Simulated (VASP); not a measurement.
# RbMgSbO3 (R3m) in VASP: notebook, part 2 of 2

VASP 6.6.1. Earlier steps stand in the parts before.

## (3) Single point, r2SCAN (strain -0.0200 x Voigt [1, 1, 0, 0, 0, 0])

POSCAR reads:

```
RbMgSbO3
1.0
    3.0296265965      1.7491557310      4.0186607574
   -3.0296265965      1.7491557310      4.0186607574
    0.0000000000     -3.4983114620      4.0186607574
Rb Mg Sb O
1 1 1 3
Direct
    0.8779837598      0.8779837598      0.8779837598
    0.3319735932      0.3319735932      0.3319735932
    0.5754906610      0.5754906610      0.5754906610
    0.4945870290      0.4945870290      0.9658740480
    0.9658740480      0.4945870290      0.4945870290
    0.4945870290      0.9658740480      0.4945870290
```

INCAR.step1 reads:

```
PREC = Accurate ; ENCUT = 920
ISMEAR = 0 ; SIGMA = 0.05
LREAL = F ; LASPH = T
NELM = 120 ; NBANDS = 35
GGA = PE ; ALGO = Normal
EDIFF = 1E-5 ; LWAVE = T
LCHARG = F ; GGA_COMPAT = F
```

INCAR.step2 reads:

```
PREC = Accurate ; ENCUT = 920
EDIFF = 1E-6 ; ISMEAR = 0
SIGMA = 0.05 ; LREAL = F
LASPH = T ; NELM = 120
ALGO = Normal ; ISIF = 2
LWAVE = F ; LCHARG = T
METAGGA = R2SCAN ; LMIXTAU = T
LELF = T ; LVHAR = T
NBANDS = 35 ; ISTART = 1
GGA_COMPAT = F
```

KPOINTS reads:

```
regular mesh
0
Gamma
  6 6 6
```

Potentials or basis: VASP PAW PBE potentials, release 64 (Rb_sv, Mg_sv, Sb_d_GW, O).

On the command line:

```
cat potpaw_PBE.64/Rb_sv/POTCAR potpaw_PBE.64/Mg_sv/POTCAR potpaw_PBE.64/Sb_d_GW/POTCAR potpaw_PBE.64/O/POTCAR > POTCAR
cp INCAR.step1 INCAR
mpirun -np 1 vasp_std > vasp.out
cp INCAR.step2 INCAR
mpirun -np 1 vasp_std > vasp.out
```

OUTCAR:

```text
PREC = Accurate
   ENCUT = 920
   EDIFF = 1E-6
   ISMEAR = 0
   LREAL = F
   LASPH = T
   NELM = 120
   ISIF = 2
   METAGGA = R2SCAN
   ISTART = 1

 ion  position               nearest neighbor table
   1  0.878  0.878  0.878-   4 3.19   5 3.19   6 3.19   6 3.29   5 3.29   5 3.29   6 3.29   4 3.29
                             4 3.29   3 3.52   3 3.52   3 3.52   3 3.65   2 3.79   2 3.79   2 3.79
   2  0.332  0.332  0.332-   4 1.86   5 1.86   6 1.86   1 3.79   1 3.79   1 3.79
   3  0.575  0.575  0.575-   4 1.89   5 1.89   6 1.89   1 3.52   1 3.52   1 3.52   1 3.65
   4  0.495  0.495  0.966-   2 1.86   3 1.89   1 3.19   1 3.29   1 3.29
   5  0.966  0.495  0.495-   2 1.86   3 1.89   1 3.19   1 3.29   1 3.29
   6  0.495  0.966  0.495-   2 1.86   3 1.89   1 3.19   1 3.29   1 3.29

  LATTYP: Found a trigonal (rhomboedric) cell.
 ALAT       =     5.3280219002
 COS(alpha) =     0.3533396953

  Lattice vectors:

 A1 = (   3.0296265965,   1.7491557310,   4.0186607574)
 A2 = (  -3.0296265965,   1.7491557310,   4.0186607574)
 A3 = (   0.0000000000,  -3.4983114620,   4.0186607574)

Analysis of symmetry for initial positions (statically):
=====================================================================
 Subroutine PRICEL returns:
[... 179 lines left out ...]

 E-fermi :   1.1516     XC(G=0):  -8.6955

 val. band max:        0.6841397323   @ k =   0.5000   0.5000   0.5000
 cond. band min:       4.3198358720   @ k =   0.5000   0.5000   0.5000
 fundamental gap:      3.6356961396
 Fermi energy:         1.1516196925

 k-point     1 :       0.0000    0.0000    0.0000
  band No.  band energies     occupation
      1     -75.4594      2.00000
      2     -40.6823      2.00000
      3     -40.5453      2.00000
      4     -40.5453      2.00000
      5     -28.5558      2.00000
      6     -28.5558      2.00000
[... 901 lines left out ...]
     34       9.3777      0.00000
     35       9.6917      0.00000

 [... further k-points ...]
[... 5 lines left out ...]
  --------------------------------------------------------------------------------------
  -------------------------------------------------------------------------------------
  Total        4.2930197      4.2930197      1.2821661      0.0000000      0.0000000      0.0000000
  in kB       53.8298642     53.8298642     16.0769880      0.0000000      0.0000000      0.0000000
  external PRESSURE =      41.2455721 kB  Pullay stress =       0.0000000 kB

 VOLUME and BASIS-vectors are now :
 -----------------------------------------------------------------------------
  energy-cutoff  :      920.00
  volume of cell :      127.78
      direct lattice vectors                 reciprocal lattice vectors
     3.029626596  1.749155731  4.018660757     0.165036840  0.095284064  0.082946373
    -3.029626596  1.749155731  4.018660757    -0.165036840  0.095284064  0.082946373
     0.000000000 -3.498311462  4.018660757     0.000000000 -0.190568128  0.082946373

 POSITION                                       TOTAL-FORCE (eV/Angst)
 -----------------------------------------------------------------------------------
      0.00000      0.00000     10.58496         0.000000      0.000000     -0.016576
      0.00000      0.00000      4.00227         0.000000      0.000000      0.219467
      0.00000      0.00000      6.93811         0.000000      0.000000     -1.116014
      0.00000     -1.64871      7.85668         0.000000     -0.302508      0.304375
      1.42782      0.82435      7.85668         0.261980      0.151254      0.304375
     -1.42782      0.82435      7.85668        -0.261980      0.151254      0.304375
 -----------------------------------------------------------------------------------
    total drift:                                0.000000     -0.000000      0.004241

  FREE ENERGIE OF THE ION-ELECTRON SYSTEM (eV)
  ---------------------------------------------------
  free  energy   TOTEN  =       -73.0158052480 eV

  energy  without entropy=      -73.0158052480  energy(sigma->0) =      -73.01580525
```

OUTCAR.step1:

```text
PREC = Accurate
   ENCUT = 920
   ISMEAR = 0
   LREAL = F
[... 1151 lines left out ...]
      0.00000      0.00000      6.93811        -0.000000      0.000000     -1.695829
      0.00000     -1.64871      7.85668        -0.000000     -0.568640      0.499237
      1.42782      0.82435      7.85668         0.492456      0.284320      0.499237
     -1.42782      0.82435      7.85668        -0.492456      0.284320      0.499237
 -----------------------------------------------------------------------------------
    total drift:                                0.000000     -0.000000     -0.007807

  FREE ENERGIE OF THE ION-ELECTRON SYSTEM (eV)
  ---------------------------------------------------
  free  energy   TOTEN  =       -31.6737352571 eV

  energy  without entropy=      -31.6737352571  energy(sigma->0) =      -31.67373526
```

Run time: 18 min. Hardware: 1 thread of AMD EPYC 9R14 (Zen 4), shared host; peak memory 0.65 GiB.

Results:

```yaml
Free_energy: -73.0158 eV
Pressure: 4.1 GPa
Largest_force: 1.116 eV/Å
Band_gap_on_the_k_mesh: 3.64 eV
```

Forces on the atoms (eV/Å):
```
Rb   0.000  0.000 -0.017
Mg   0.000  0.000  0.219
Sb   0.000  0.000 -1.116
O    0.000 -0.303  0.304
O    0.262  0.151  0.304
O   -0.262  0.151  0.304
```

Caveat: the cell differs from its parent crystal (strain -0.0200 x Voigt [1, 1, 0, 0, 0, 0]); the cell stands under pressure; the PAW data sets were made with another functional, which shifts forces and pressure a little; spin-orbit coupling is left out, which moves the levels of the heavy elements.
